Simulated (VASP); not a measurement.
A run of VASP 6.6.1:

INCAR

```
SYSTEM = Ti4Ru
PREC = Accurate
ENCUT = 500
EDIFF = 1E-6
ISMEAR = 0
SIGMA = 0.2
LREAL = .FALSE.
LASPH = .TRUE.
NELM = 120
ALGO = Normal
ISIF = 2
LWAVE = .FALSE.
LCHARG = .FALSE.
GGA = PE
NBANDS = 39
GGA_COMPAT = .FALSE.
```

The input KPOINTS:

```
Automatic mesh
0
G
  5 5 3
  0 0 0
```

Contents of POSCAR:

```
Ti4Ru
1.0
    4.4008811144     -0.0000000030      0.0000000000
   -2.2004405546      3.8112748457      0.0000000000
    0.0000000000      0.0000000000      5.2920588532
Ti Ru
4 1
Direct
    0.3333333333      0.6666666667      0.7595128079
    0.6666666667      0.3333333333      0.7595128079
    0.6666666667      0.3333333333      0.2404871921
    0.3333333333      0.6666666667      0.2404871921
    0.0000000000      0.0000000000      0.0000000000
```

Potentials or basis: VASP PAW PBE potentials, release 64 (Ti_sv, Ru_pv).

The run is started by

```console
$ cat potpaw_PBE.64/Ti_sv/POTCAR potpaw_PBE.64/Ru_pv/POTCAR > POTCAR
$ mpirun -np 1 vasp_std > vasp.out
```

Hardware: 1 thread of Intel Xeon 8481C (shared host).

Q: How long does it take, and how much memory?

A: Run time: 37 s on 1 thread of Intel Xeon 8481C, with other jobs on the host, peak memory 0.2 GiB. Counts: scf iterations 16, k points 10.
